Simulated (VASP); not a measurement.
# InCuO (P-6m2) in VASP: further runs, part 2 of 2

VASP 6.6.1. Earlier steps stand in the parts before.

## 3. Single point, PBE, collinear spin

This run uses another cell than the first one, of 16.99 Å³/atom.

File INCAR:

```
SYSTEM = InCuO
PREC = Accurate ; ENCUT = 600
EDIFF = 1E-6 ; ISMEAR = 0
SIGMA = 0.15 ; LREAL = .FALSE.
LASPH = .TRUE. ; NELM = 200
ALGO = Normal ; ISIF = 2
LWAVE = .FALSE. ; LCHARG = .TRUE.
ISPIN = 2 ; MAGMOM = 0 1 0
LORBIT = 11 ; LMAXMIX = 4
GGA = PE ; LELF = .TRUE.
LVHAR = .TRUE. ; NBANDS = 26
GGA_COMPAT = .FALSE.
```

File KPOINTS:

```
Automatic mesh
0
G
  4 4 4
  0 0 0
```

File POSCAR:

```
InCuO
1.0
    4.2547920234      0.0000000000      0.0000000000
   -2.1273960117      3.6847579801      0.0000000000
    0.0000000000      0.0000000000      3.2519599723
In Cu O
1 1 1
Direct
    0.6666666667      0.3333333333      0.5000000000
    0.3333333333      0.6666666667      0.5000000000
    0.0000000000      0.0000000000      0.5000000000
```

Potentials or basis: VASP PAW PBE potentials, release 64 (In_d, Cu, O).

Run with:

```sh
cat potpaw_PBE.64/In_d/POTCAR potpaw_PBE.64/Cu/POTCAR potpaw_PBE.64/O/POTCAR > POTCAR
mpirun -np 1 vasp_std > vasp.out
```

OUTCAR:

```text
SYSTEM = InCuO
   PREC = Accurate
   ENCUT = 600
   EDIFF = 1E-6
   ISMEAR = 0
   LREAL = .FALSE.
   LASPH = .TRUE.
   NELM = 200
   ISIF = 2
   ISPIN = 2
   LORBIT = 11
   GGA = PE

 ion  position               nearest neighbor table
   1  0.667  0.333  0.500-   2 2.46   3 2.46   2 2.46   3 2.46   3 2.46   2 2.46
   2  0.333  0.667  0.500-   1 2.46   1 2.46   1 2.46
   3  0.000  0.000  0.500-   1 2.46   1 2.46   1 2.46

  LATTYP: Found a hexagonal cell.
 ALAT       =     4.2547920234
 C/A-ratio  =     0.7643052714

  Lattice vectors:

 A1 = (   4.2547920234,   0.0000000000,   0.0000000000)
 A2 = (  -2.1273960117,   3.6847579801,   0.0000000000)
 A3 = (   0.0000000000,   0.0000000000,   3.2519599723)

Analysis of symmetry for initial positions (statically):
=====================================================================
 Subroutine PRICEL returns:
 Original cell was already a primitive cell.

 Routine SETGRP: Setting up the symmetry group for a
 hexagonal supercell.

 Subroutine GETGRP returns: Found 12 space group operations
 (whereof 12 operations were pure point group operations)
 out of a pool of 24 trial point group operations.

The static configuration has the point symmetry D_3h.

Analysis of symmetry for dynamics (positions and initial velocities):
=====================================================================
 Subroutine PRICEL returns:
 Original cell was already a primitive cell.

 Routine SETGRP: Setting up the symmetry group for a
 hexagonal supercell.

 Subroutine GETGRP returns: Found 12 space group operations
 (whereof 12 operations were pure point group operations)
 out of a pool of 24 trial point group operations.

The dynamic configuration has the point symmetry D_3h.

Analysis of structural, dynamic, and magnetic symmetry:
=====================================================================
 Subroutine PRICEL returns:
 Original cell was already a primitive cell.

 Routine SETGRP: Setting up the symmetry group for a
 hexagonal supercell.

 Subroutine GETGRP returns: Found 12 space group operations
 (whereof 12 operations were pure point group operations)
 out of a pool of 24 trial point group operations.

The overall configuration has the point symmetry D_3h.

 Subroutine INISYM returns: Found 12 space group operations
 (whereof 12 operations are pure point group operations),
 and found     1 'primitive' translations

----------------------------------------------------------------------------------------

                                     Primitive cell

  volume of cell :      50.9838

  direct lattice vectors                    reciprocal lattice vectors
     4.254792023  0.000000000  0.000000000     0.235029114  0.135694122  0.000000000
    -2.127396012  3.684757980  0.000000000     0.000000000  0.271388245  0.000000000
     0.000000000  0.000000000  3.251959972     0.000000000  0.000000000  0.307506860

  length of vectors
     4.254792023  4.254792023  3.251959972     0.271388245  0.271388245  0.307506860

  position of ions in fractional coordinates (direct lattice)
     0.666666667  0.333333333  0.500000000
     0.333333333  0.666666667  0.500000000
     0.000000000  0.000000000  0.500000000

  ion indices of the primitive-cell ions
   primitive index   ion index
[... 59 lines left out ...]
   LASPH  =      T    aspherical Exc in radial PAW
   ENCUT  =  600.0 eV  44.10 Ry    6.64 a.u.   8.50  8.50  6.49*2*pi/ulx,y,z
   NELM   =    200;   NELMIN=  2; NELMDL= -5     # of ELM steps
   EDIFF  = 0.1E-05   stopping-criterion for ELM
   LREAL  =      F    real-space projection
   EDIFFG = 0.1E-04   stopping-criterion for IOM
   NSW    =      0    number of steps for IOM
   IBRION =     -1    ionic relax: 0-MD 1-quasi-New 2-CG
   NFREE  =      0    steps in history (QN), initial steepest desc. (CG)
   ISIF   =      2    stress and relaxation
   ISYM   =      2    0-nonsym 1-usesym 2-fastsym
   POTIM  = 0.5000    time-step for ionic-motion
   TEBEG  =    0.0;   TEEND  =   0.0 temperature during run
   PSTRESS=    0.0 pullay stress
   NELECT =      30.0000    total number of electrons
   NUPDOWN=      -1.0000    fix difference up-down
   EMIN   =  10.00;   EMAX   =-10.00  energy-range for DOS
   EFERMI =   0.00;   METHOD = LEGACY
   ISMEAR =     0;   SIGMA  =   0.15  broadening in eV -4-tet -1-fermi 0-gaus
   EFERMI_NEDOS =   21; number of points for ismear=-14 and -15
   IALGO  =     38    algorithm
   IMIX   =      4    mixing-type and parameters
     AMIX     =   0.40;   BMIX     =  1.00
     AMIX_MAG =   1.60;   BMIX_MAG =  1.00
  volume/ion in A,a.u.               =      16.99       114.69
  Fermi-wavevector in a.u.,A,eV,Ry     =   1.371843  2.592407 25.605529  1.881953
  Thomas-Fermi vector in A             =   2.497503
   LORBIT       =     11    0 simple, 1 ext, 2 COOP (PROOUT), +10 PAW based schemes
   GGA     = PE    functional components
   LHFCALC =     F    Hartree Fock is set to
   AEXX    =    0.0000 exact exchange contribution
   IVDW    =     0    specifies the selected vdW correction
   LEPSILON=     F    determine dielectric tensor
   LRPA    =     F    only Hartree local field effects (RPA)
 spin polarized calculation
 Gauss-broadening in eV      SIGMA  =   0.15
  energy-cutoff  :      600.00
  volume of cell :       50.98
 maximum number of plane-waves:      1747
 NGX is ok and might be reduce to    36
   NGX = 17   NGY = 17   NGZ = 13

 number of electron      30.0000010 magnetization       0.0056350

 number of electron      30.0000009 magnetization      -0.0264412

 Free energy of the ion-electron system (eV)
  ---------------------------------------------------
  ext. energy  EPLUGINS =         0.00000000
  ---------------------------------------------------
  free energy    TOTEN  =       -10.69779384 eV

  energy without entropy =      -10.68020846  energy(sigma->0) =      -10.68900115

 E-fermi :   5.3311     XC(G=0): -10.3903

 val. band max:        5.3002195837   @ k =   0.2500   0.0000   0.5000
 cond. band min:       5.3336137448   @ k =   0.2500   0.0000   0.5000
 fundamental gap:      0.0333941610
 Fermi energy:         5.3311459240

 spin component 1

 k-point     1 :       0.0000    0.0000    0.0000
  band No.  band energies     occupation
      1     -12.3373      1.00000
      2      -9.2909      1.00000
      3      -9.2787      1.00000
      4      -9.2787      1.00000
      5      -9.0693      1.00000
      6      -9.0693      1.00000
[... 337 lines left out ...]
     25      22.2400      0.00000
     26      23.3773      0.00000
 Fermi energy:         5.3311459240

 spin component 2

 k-point     1 :       0.0000    0.0000    0.0000
  band No.  band energies     occupation
      1     -12.3440      1.00000
      2      -9.2973      1.00000
      3      -9.2788      1.00000
      4      -9.2788      1.00000
      5      -9.0715      1.00000
      6      -9.0715      1.00000
[... 337 lines left out ...]
     25      22.2162      0.00000
     26      23.3738      0.00000

------------------------ aborting loop because EDIFF is reached ----------------------------------------

  FORCE on cell =-STRESS in cart. coord.  units (eV):
  Direction    XX          YY          ZZ          XY          YZ          ZX
  --------------------------------------------------------------------------------------
  -------------------------------------------------------------------------------------
  Total        0.2803771      0.2803771      0.0300623      0.0000000      0.0000000      0.0000000
  in kB        8.8109058      8.8109058      0.9447126      0.0000000      0.0000000      0.0000000
  external PRESSURE =       6.1888414 kB  Pullay stress =       0.0000000 kB

 VOLUME and BASIS-vectors are now :
 -----------------------------------------------------------------------------
  energy-cutoff  :      600.00
  volume of cell :       50.98
      direct lattice vectors                 reciprocal lattice vectors
     4.254792023  0.000000000  0.000000000     0.235029114  0.135694122  0.000000000
    -2.127396012  3.684757980  0.000000000     0.000000000  0.271388245  0.000000000
     0.000000000  0.000000000  3.251959972     0.000000000  0.000000000  0.307506860

 POSITION                                       TOTAL-FORCE (eV/Angst)
 -----------------------------------------------------------------------------------
      2.12740      1.22825      1.62598        -0.000000      0.000000      0.000000
     -0.00000      2.45651      1.62598         0.000000     -0.000000      0.000000
      0.00000      0.00000      1.62598        -0.000000      0.000000      0.000000
 -----------------------------------------------------------------------------------
    total drift:                                0.000002     -0.000001     -0.000000

  FREE ENERGIE OF THE ION-ELECTRON SYSTEM (eV)
  ---------------------------------------------------
  free  energy   TOTEN  =       -10.6977938360 eV

  energy  without entropy=      -10.6802084644  energy(sigma->0) =      -10.68900115

 total charge

# of ion       s       p       d       tot
------------------------------------------
    1        0.930   0.586   9.893  11.410
    2        0.393   0.236   9.267   9.896
    3        1.608   3.195   0.000   4.803
--------------------------------------------------
tot          2.930   4.018  19.161  26.109

 magnetization (x)

# of ion       s       p       d       tot
------------------------------------------
    1       -0.000  -0.007   0.000  -0.007
    2        0.000  -0.001  -0.001  -0.002
    3        0.000  -0.004   0.000  -0.004
--------------------------------------------------
tot          0.000  -0.012  -0.001  -0.012
```

OSZICAR:

```text
N       E                     dE             d eps       ncg     rms          rms(c)
DAV:   1     0.281128830727E+03    0.28113E+03   -0.15124E+04  1280   0.181E+03
DAV:   2     0.214234974302E+02   -0.25971E+03   -0.23884E+03  1256   0.387E+02
DAV:   3    -0.126337555334E+02   -0.34057E+02   -0.32246E+02  1430   0.141E+02
DAV:   4    -0.139442829172E+02   -0.13105E+01   -0.13043E+01  1550   0.291E+01
DAV:   5    -0.139893674300E+02   -0.45085E-01   -0.45075E-01  1832   0.522E+00    0.153E+01
DAV:   6    -0.160673796311E+02   -0.20780E+01   -0.77241E+01  1788   0.112E+02    0.162E+01
DAV:   7    -0.109567061474E+02    0.51107E+01   -0.12833E+01  1552   0.599E+01    0.506E+00
DAV:   8    -0.108600604373E+02    0.96646E-01   -0.11687E+00  1788   0.107E+01    0.284E+00
DAV:   9    -0.107473609614E+02    0.11270E+00   -0.14878E-01  1740   0.704E+00    0.194E+00
DAV:  10    -0.107060490957E+02    0.41312E-01   -0.27153E-01  1684   0.985E+00    0.130E+00
DAV:  11    -0.106998094973E+02    0.62396E-02   -0.48000E-02  1814   0.273E+00    0.541E-01
DAV:  12    -0.106981025925E+02    0.17069E-02   -0.21169E-02  1638   0.282E+00    0.399E-01
DAV:  13    -0.106977931809E+02    0.30941E-03   -0.23453E-03  1836   0.891E-01    0.116E-01
DAV:  14    -0.106978116819E+02   -0.18501E-04   -0.49157E-04  1750   0.336E-01    0.579E-02
DAV:  15    -0.106977922640E+02    0.19418E-04   -0.14546E-04  1756   0.220E-01    0.290E-02
DAV:  16    -0.106977934926E+02   -0.12287E-05   -0.12157E-05  1824   0.309E-02    0.140E-02
DAV:  17    -0.106977938360E+02   -0.34341E-06   -0.24174E-06  1316   0.204E-02
   1 F= -.10697794E+02 E0= -.10689001E+02  d E =-.175854E-01  mag=    -0.0248
```

Wall time 2.1 min (1 thread of Intel Xeon (Emerald Rapids), shared host); peak memory 0.22 GiB.

Results:

```
Free energy                                           : -10.6978 eV
Pressure                                              : 0.6 GPa
Band gap on the k mesh                                : zero (filled and empty bands overlap)
Net moment                                            : -0.03 μB per cell
Valence electrons inside the program's atomic spheres : In 11.41; Cu 9.90; O 4.80
```

Caveat: the k points lie up to 0.48 Å⁻¹ apart; spin-orbit coupling is left out, which moves the levels of the heavy elements. With open d or f shells a metallic result of PBE can be an artefact of self-interaction; +U or a hybrid may open a gap.

The gap in the log of VASP goes by the Fermi energy; the results here count the filled bands.